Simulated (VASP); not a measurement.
# Co (P6_3/mmc) in VASP: a series of runs

Co is run at these levels: PBE; tasks: single point.

Program: VASP 6.6.1. These are calculated values, not measurements. Logs are shortened: lines on timing, memory, paths and dates and some standing lists are left out, and cuts for length are marked.

## Step 1: The cell of the first run

The structure is hexagonal, space group P6_3/mmc (No. 194). Conventional cell: a = 2.493 Å, b = 2.493 Å, c = 4.031 Å, α = 90.00°, β = 90.00°, γ = 120.00°. Within 3.3 Å of Co (site symmetry -6m2) lie 12 Co at 2.48 to 2.49 Å.

## Step 2: Single point, PBE

File INCAR:

```
PREC = Accurate
ENCUT = 520
EDIFF = 1E-6
ISMEAR = 0
SIGMA = 0.05
LREAL = F
LASPH = T
NELM = 100
ALGO = Normal
ISIF = 2
LWAVE = F
LCHARG = F
GGA = PE
NBANDS = 16
```

File KPOINTS:

```
Automatic mesh
0
Gamma
  20 20 10
```

File POSCAR:

```
Co
1.0
    2.4933817706      0.0000000000      0.0000000000
   -1.2466908853      2.1593319547      0.0000000000
    0.0000000000      0.0000000000      4.0310557688
Co
2
Direct
    0.3333333333      0.6666666667      0.7500000000
    0.6666666667      0.3333333333      0.2500000000
```

Potentials or basis: VASP PAW PBE potentials, release 64 (Co).

Run with:

```
cat potpaw_PBE.64/Co/POTCAR > POTCAR
mpirun -np 1 vasp_std > vasp.out
```

OUTCAR:

```text
PREC = Accurate
   ENCUT = 520
   EDIFF = 1E-6
   ISMEAR = 0
   LREAL = F
   LASPH = T
   NELM = 100
   ISIF = 2
   GGA = PE

 ion  position               nearest neighbor table
   1  0.333  0.667  0.750-   2 2.48   2 2.48   2 2.48   2 2.48   2 2.48   2 2.48
   2  0.667  0.333  0.250-   1 2.48   1 2.48   1 2.48   1 2.48   1 2.48   1 2.48

  LATTYP: Found a hexagonal cell.
 ALAT       =     2.4933817706
 C/A-ratio  =     1.6167021899

  Lattice vectors:

 A1 = (   2.4933817706,   0.0000000000,   0.0000000000)
 A2 = (  -1.2466908853,   2.1593319547,   0.0000000000)
 A3 = (   0.0000000000,   0.0000000000,   4.0310557688)

Analysis of symmetry for initial positions (statically):
=====================================================================
 Subroutine PRICEL returns:
 Original cell was already a primitive cell.

 Routine SETGRP: Setting up the symmetry group for a
 hexagonal supercell.

 Subroutine GETGRP returns: Found 24 space group operations
 (whereof 12 operations were pure point group operations)
 out of a pool of 24 trial point group operations.

The static configuration has the point symmetry D_3d.
 The point group associated with its full space group is D_6h.

Analysis of symmetry for dynamics (positions and initial velocities):
=====================================================================
 Subroutine PRICEL returns:
 Original cell was already a primitive cell.

 Routine SETGRP: Setting up the symmetry group for a
 hexagonal supercell.

 Subroutine GETGRP returns: Found 24 space group operations
 (whereof 12 operations were pure point group operations)
 out of a pool of 24 trial point group operations.

The dynamic configuration has the point symmetry D_3d.
 The point group associated with its full space group is D_6h.

 Subroutine INISYM returns: Found 24 space group operations
 (whereof 12 operations are pure point group operations),
 and found     1 'primitive' translations

----------------------------------------------------------------------------------------

                                     Primitive cell

  volume of cell :      21.7034

  direct lattice vectors                    reciprocal lattice vectors
     2.493381771  0.000000000  0.000000000     0.401061727  0.231553096  0.000000000
    -1.246690885  2.159331955  0.000000000     0.000000000  0.463106193  0.000000000
     0.000000000  0.000000000  4.031055769     0.000000000  0.000000000  0.248073968

  length of vectors
     2.493381771  2.493381771  4.031055769     0.463106193  0.463106193  0.248073968

  position of ions in fractional coordinates (direct lattice)
     0.333333333  0.666666667  0.750000000
     0.666666667  0.333333333  0.250000000

  ion indices of the primitive-cell ions
   primitive index   ion index
                 1           1
                 2           2

----------------------------------------------------------------------------------------

 KPOINTS: Automatic mesh

Automatic generation of k-mesh.
 Grid dimensions read from file:
 generate k-points for:   20   20   10

 Generating k-lattice:

  Cartesian coordinates                     Fractional coordinates (reciprocal lattice)
     0.020053086  0.011577655  0.000000000     0.050000000  0.000000000  0.000000000
     0.000000000  0.023155310  0.000000000     0.000000000  0.050000000  0.000000000
     0.000000000  0.000000000  0.024807397     0.000000000  0.000000000  0.100000000

  Length of vectors
     0.023155310  0.023155310  0.024807397

  Shift w.r.t. Gamma in fractional coordinates (k-lattice)
     0.000000000  0.000000000  0.000000000

 Subroutine IBZKPT returns following result:
 ===========================================

 Found    264 irreducible k-points:

 Following reciprocal coordinates:
            Coordinates               Weight
  0.000000  0.000000  0.000000      1.000000
  0.050000  0.000000  0.000000      6.000000
  0.100000  0.000000  0.000000      6.000000
  0.150000  0.000000  0.000000      6.000000
  0.200000  0.000000  0.000000      6.000000
  0.250000  0.000000  0.000000      6.000000
[... 16 lines left out ...]
  0.200000  0.100000  0.000000     12.000000
  0.250000  0.100000  0.000000     12.000000
 [... further k-points ...]
   k-points           NKPTS =    264   k-points in BZ     NKDIM =    264   number of bands    NBANDS=     16
   number of dos      NEDOS =    301   number of ions     NIONS =      2
   total plane-waves  NPLWV =  12000
   dimension x,y,z NGX =    20 NGY =   20 NGZ =   30
   dimension x,y,z NGXF=    40 NGYF=   40 NGZF=   60
   ions per type =               2
   NGX,Y,Z   is equivalent  to a cutoff of  13.33, 13.33, 12.37 a.u.
   NGXF,Y,Z  is equivalent  to a cutoff of  26.67, 26.67, 24.74 a.u.
 SYSTEM =  unknown system
   PREC   = accura    normal or accurate (medium, high low for compatibility)
   ISTART =      0    job   : 0-new  1-cont  2-samecut
   ICHARG =      2    charge: 1-file 2-atom 10-const
   ISPIN  =      1    spin polarized calculation?
   LNONCOLLINEAR =      F non collinear calculations
   LSORBIT =      F    spin-orbit coupling
   LASPH  =      T    aspherical Exc in radial PAW
   ENCUT  =  520.0 eV  38.22 Ry    6.18 a.u.   4.64  4.64  7.50*2*pi/ulx,y,z
   NELM   =    100;   NELMIN=  2; NELMDL= -5     # of ELM steps
   EDIFF  = 0.1E-05   stopping-criterion for ELM
   LREAL  =      F    real-space projection
   EDIFFG = 0.1E-04   stopping-criterion for IOM
   NSW    =      0    number of steps for IOM
   IBRION =     -1    ionic relax: 0-MD 1-quasi-New 2-CG
   NFREE  =      0    steps in history (QN), initial steepest desc. (CG)
   ISIF   =      2    stress and relaxation
   ISYM   =      2    0-nonsym 1-usesym 2-fastsym
   POTIM  = 0.5000    time-step for ionic-motion
   TEBEG  =    0.0;   TEEND  =   0.0 temperature during run
   PSTRESS=    0.0 pullay stress
   NELECT =      18.0000    total number of electrons
   NUPDOWN=      -1.0000    fix difference up-down
   EMIN   =  10.00;   EMAX   =-10.00  energy-range for DOS
   EFERMI =   0.00;   METHOD = LEGACY
   ISMEAR =     0;   SIGMA  =   0.05  broadening in eV -4-tet -1-fermi 0-gaus
   EFERMI_NEDOS =   21; number of points for ismear=-14 and -15
   IALGO  =     38    algorithm
   IMIX   =      4    mixing-type and parameters
     AMIX     =   0.40;   BMIX     =  1.00
     AMIX_MAG =   1.60;   BMIX_MAG =  1.00
  volume/ion in A,a.u.               =      10.85        73.23
  Fermi-wavevector in a.u.,A,eV,Ry     =   1.538119  2.906624 32.188809  2.365811
  Thomas-Fermi vector in A             =   2.644532
   LORBIT       =      0    0 simple, 1 ext, 2 COOP (PROOUT), +10 PAW based schemes
   GGA     = PE    functional components
   LHFCALC =     F    Hartree Fock is set to
   AEXX    =    0.0000 exact exchange contribution
   IVDW    =     0    specifies the selected vdW correction
   LEPSILON=     F    determine dielectric tensor
   LRPA    =     F    only Hartree local field effects (RPA)
 non-spin polarized calculation
 Gauss-broadening in eV      SIGMA  =   0.05
  energy-cutoff  :      520.00
  volume of cell :       21.70
 maximum number of plane-waves:       597
 NGX is ok and might be reduce to    20
   NGX =  9   NGY =  9   NGZ = 15

 number of electron      17.9999997 magnetization

 Free energy of the ion-electron system (eV)
  ---------------------------------------------------
  ext. energy  EPLUGINS =         0.00000000
  ---------------------------------------------------
  free energy    TOTEN  =       -13.59783846 eV

  energy without entropy =      -13.59103208  energy(sigma->0) =      -13.59443527

 E-fermi :  10.1619     XC(G=0): -13.4197

 val. band max:       10.1610067143   @ k =   0.3000   0.0500   0.5000
 cond. band min:      10.1626460706   @ k =   0.3500   0.3000   0.1000
 fundamental gap:      0.0016393562
 Fermi energy:        10.1618772841

 k-point     1 :       0.0000    0.0000    0.0000
  band No.  band energies     occupation
      1       1.3332      2.00000
      2       5.5517      2.00000
      3       8.3538      2.00000
      4       8.4003      2.00000
      5       8.4003      2.00000
      6       8.7348      2.00000
[... 8 lines left out ...]
     15      34.9264      0.00000
     16      34.9271      0.00000

 k-point     2 :       0.0500    0.0000    0.0000
  band No.  band energies     occupation
      1       1.4213      2.00000
      2       5.6084      2.00000
      3       8.2410      2.00000
      4       8.4432      2.00000
      5       8.4989      2.00000
      6       8.7117      2.00000
[... 8 lines left out ...]
     15      33.3817      0.00000
     16      33.8027      0.00000

 k-point     3 :       0.1000    0.0000    0.0000
  band No.  band energies     occupation
      1       1.6826      2.00000
      2       5.7698      2.00000
      3       8.0805      2.00000
      4       8.5691      2.00000
      5       8.5922      2.00000
      6       8.6809      2.00000
[... 8 lines left out ...]
     15      32.2954      0.00000
     16      32.4839      0.00000

 k-point     4 :       0.1500    0.0000    0.0000
  band No.  band energies     occupation
      1       2.1078      2.00000
      2       6.0066      2.00000
      3       7.8976      2.00000
      4       8.1641      2.00000
      5       8.5204      2.00000
      6       8.7703      2.00000
[... 8 lines left out ...]
     15      30.8518      0.00000
     16      31.9465      0.00000
[... 324 lines left out ...]
 k-point    22 :       0.1500    0.1000    0.0000
  band No.  band energies     occupation
      1       2.9198      2.00000
      2       6.3849      2.00000
      3       7.5558      2.00000
      4       7.5933      2.00000
      5       8.4319      2.00000
      6       8.5421      2.00000
[... 8 lines left out ...]
     15      26.6690      0.00000
     16      32.2789      0.00000

 k-point    23 :       0.2000    0.1000    0.0000
  band No.  band energies     occupation
      1       3.5957      2.00000
      2       6.5683      2.00000
      3       7.2027      2.00000
      4       7.4488      2.00000
      5       8.3917      2.00000
      6       8.4074      2.00000
[... 8 lines left out ...]
     15      25.6982      0.00000
     16      30.4290      0.00000

 k-point    24 :       0.2500    0.1000    0.0000
  band No.  band energies     occupation
      1       4.3336      2.00000
      2       6.5980      2.00000
      3       6.9090      2.00000
      4       7.4123      2.00000
      5       8.2983      2.00000
      6       8.4297      2.00000
[... 8 lines left out ...]
     15      24.8466      0.00000
     16      28.6245      0.00000

 [... further k-points ...]
[... 5 lines left out ...]
  --------------------------------------------------------------------------------------
  -------------------------------------------------------------------------------------
  Total       -1.5503792     -1.5503792     -1.6931471      0.0000000      0.0000000      0.0000000
  in kB     -114.4515066   -114.4515066   -124.9908655      0.0000000      0.0000000      0.0000000
  external PRESSURE =    -117.9646262 kB  Pullay stress =       0.0000000 kB

 VOLUME and BASIS-vectors are now :
 -----------------------------------------------------------------------------
  energy-cutoff  :      520.00
  volume of cell :       21.70
      direct lattice vectors                 reciprocal lattice vectors
     2.493381771  0.000000000  0.000000000     0.401061727  0.231553096  0.000000000
    -1.246690885  2.159331955  0.000000000     0.000000000  0.463106193  0.000000000
     0.000000000  0.000000000  4.031055769     0.000000000  0.000000000  0.248073968

 POSITION                                       TOTAL-FORCE (eV/Angst)
 -----------------------------------------------------------------------------------
     -0.00000      1.43955      3.02329        -0.000000      0.000000      0.000000
      1.24669      0.71978      1.00776         0.000000     -0.000000      0.000000
 -----------------------------------------------------------------------------------
    total drift:                               -0.000000      0.000000     -0.000000

  FREE ENERGIE OF THE ION-ELECTRON SYSTEM (eV)
  ---------------------------------------------------
  free  energy   TOTEN  =       -13.5978384624 eV

  energy  without entropy=      -13.5910320792  energy(sigma->0) =      -13.59443527
```

Run time: 54 s. Hardware: 1 thread of AMD EPYC 9R45 (Zen 5), shared host; peak memory 0.16 GiB.

What came out:

| Quantity | Value |
| --- | --- |
| Free energy | -13.5978 eV |
| Pressure | -11.8 GPa |
| Band gap on the k mesh | zero (band 9 reaches 10.48 eV, above the bottom of band 10 at 9.06 eV) |

Caveat: the run has no spin polarisation. Spin polarisation is off, so any magnetic state and its effect on volume and gap are missing.

[end of part 1 of 2]
